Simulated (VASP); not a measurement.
Runs of VASP 6.6.1 on KI. It takes space group Fm-3m (No. 225, cubic). Conventional cell: a = 7.089 Å, b = 7.089 Å, c = 7.089 Å, α = 90.00°, β = 90.00°, γ = 90.00°. Within 4.7 Å of K (site symmetry m-3m) lie 6 I at 3.54 Å. I (site symmetry m-3m) has 6 K at 3.54 Å within 4.7 Å. 

```tsv
level	potentials or basis	k mesh	cutoff (eV)	gap on the mesh (eV)	pressure (GPa)
r2SCAN	VASP PAW PBE potentials, release 64 (K_sv, I)	2 × 2 × 2	550	4.54	0.6
r2SCAN	VASP PAW PBE potentials, release 64 (K_sv, I)	4 × 4 × 4	550	(c)	(b)
PBE	VASP PAW PBE potentials, release 64 (K_sv, I)	4 × 4 × 4	500	3.94	0.5
LDA	VASP PAW LDA potentials, release 64 (K_sv, I)	2 × 2 × 2	500	3.53	(a)
PBEsol	VASP PAW PBE potentials, release 64 (K_sv, I)	2 × 2 × 2	500	3.76	0.3
```

Alike in all rows: task single point; no spin polarisation; cell as given; smearing gaussian 0.01 eV.

Problem. Fill in the values left out.

Solution. (a) -0.7; (b) 0.0; (c) 4.58.

Caveats: some runs use coarse meshes; spin-orbit coupling is left out, which moves the levels of the heavy elements; the PAW data sets were made with another functional, which shifts forces and pressure a little (at least some runs).

A k mesh can miss the band edges, and the runs leave out spin-orbit coupling on I.

Wall times with 2 atoms in the input: LDA single point, 6.5 s; PBEsol single point, 8.3 s; PBE single point, 13 s; r2SCAN single point (2 runs), 34 to 62 s each. They ran on one MPI rank of Intel Xeon Platinum 8375C (Ice Lake). Launch command: `mpirun -np 1 vasp_std > vasp.out`. Each time covers all that its run computed. The hosts were shared, so the times are rough.
